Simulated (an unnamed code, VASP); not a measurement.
**Two plane-wave programs on CoCN**

Contents of INCAR:

```
SYSTEM = CoCN
ALGO     = Normal         ! electronic algorithm
EDIFF    = 1E-6           ! SCF threshold, eV
ENCUT    = 600            ! plane-wave cutoff, eV
GGA      = PE             ! functional
GGA_COMPAT= .FALSE.      
ISIF     = 2              ! what is computed and relaxed
ISMEAR   = 0              ! smearing method
LASPH    = .TRUE.         ! aspherical terms in the spheres
LCHARG   = .TRUE.         ! write CHGCAR
LELF     = .TRUE.         ! ELF
LREAL    = .FALSE.        ! projectors in reciprocal space
LVHAR    = .TRUE.       
LWAVE    = .FALSE.        ! write WAVECAR
NBANDS   = 16             ! bands
NELM     = 120            ! most SCF steps
PREC     = Accurate       ! precision mode
SIGMA    = 0.1            ! smearing width, eV
```

KPOINTS

```
k-points
0
G
  6 6 6
  0 0 0
```

Contents of POSCAR:

```
CoCN
1.0
    1.4019882300      0.8094382820      3.6070378002
   -1.4019882300      0.8094382820      3.6070378002
    0.0000000000     -1.6188765640      3.6070378002
Co C N
1 1 1
Direct
    0.9974950000      0.9974950000      0.9974950000
    0.5551223300      0.5551223300      0.5551223300
    0.4381660000      0.4381660000      0.4381660000
```

Input for the unnamed code:

```yaml
crystal:
  lattice:
    - [1.40198823, 0.809438282, 3.6070378002]
    - [-1.40198823, 0.809438282, 3.6070378002]
    - [0.0, -1.618876564, 3.6070378002]
  atoms:
    - { symbol: Co, position: [0.997495, 0.997495, 0.997495] }
    - { symbol: C, position: [0.55512233, 0.55512233, 0.55512233] }
    - { symbol: "N", position: [0.438166, 0.438166, 0.438166] }
basis:
  ecutwfc: 420
kpoints:
  mp_grid: { grid: [6, 6, 6] }
hamiltonian:
  xc: pbe
scf:
  occupations: { method: gaussian, width: 0.1 }
  mixing: { algorithm: msr1, beta: 0.035 }
  max_iter: 60
output:
  forces: true
  stress: true
  eigenvalues: true
```

Alike in both runs: task single point; functional PBE; k mesh 6 × 6 × 6; occupations gaussian, width 0.1 eV; no spin polarisation.

|  | VASP | unnamed code |
| --- | --- | --- |
| version | VASP 6.6.1 | unnamed code |
| potentials or method | VASP PAW PBE potentials, release 64 (Co, C, N), cutoff 600 eV | scalar-relativistic, plane waves, PAW |
| valence electrons in the cell | 18 | 26 |

The unnamed code gave:

- gap on the k mesh at the Fermi level (eV): none
- pressure (GPa): -0.8
- traceless stress, the component that is largest in VASP (GPa): 0.21
- rms of the force components (eV/Å): 0.077

Question: Estimate VASP's values.

Answer: gap on the k mesh at the Fermi level (eV): none; pressure (GPa): -0.8; traceless stress, the component that is largest in VASP (GPa): 0.26; rms of the force components (eV/Å): 0.065.

Atom by atom the forces differ by 0.013 eV/Å (rms over components). A gap of «none» marks a metal or a gap that the smearing closes. VASP's potentials hold 18 valence electrons a cell and the unnamed code's 26, so a difference there can come from the potentials and not from the codes.

The k mesh is coarse, so the values compare programs but aren't converged.

Run times:

|  | unnamed code | VASP |
| --- | --- | --- |
| wall time | 3.7 s | not given |
| run on | 1 thread | 1 core |
| processor | not recorded | Intel Xeon 6975P-C |
| launch command | `dft run input.yaml --threads 1 --pin off --max-ram 1331MiB --backend cpu --events-out ev --progress --plain --runs-dir out` | `mpirun -np 1 vasp_std > vasp.out` |

Each run was timed once on a host shared with other jobs, which can slow it. A run may also have computed things that aren't shown. The unnamed code was a development build. These times show the scale of the cost.
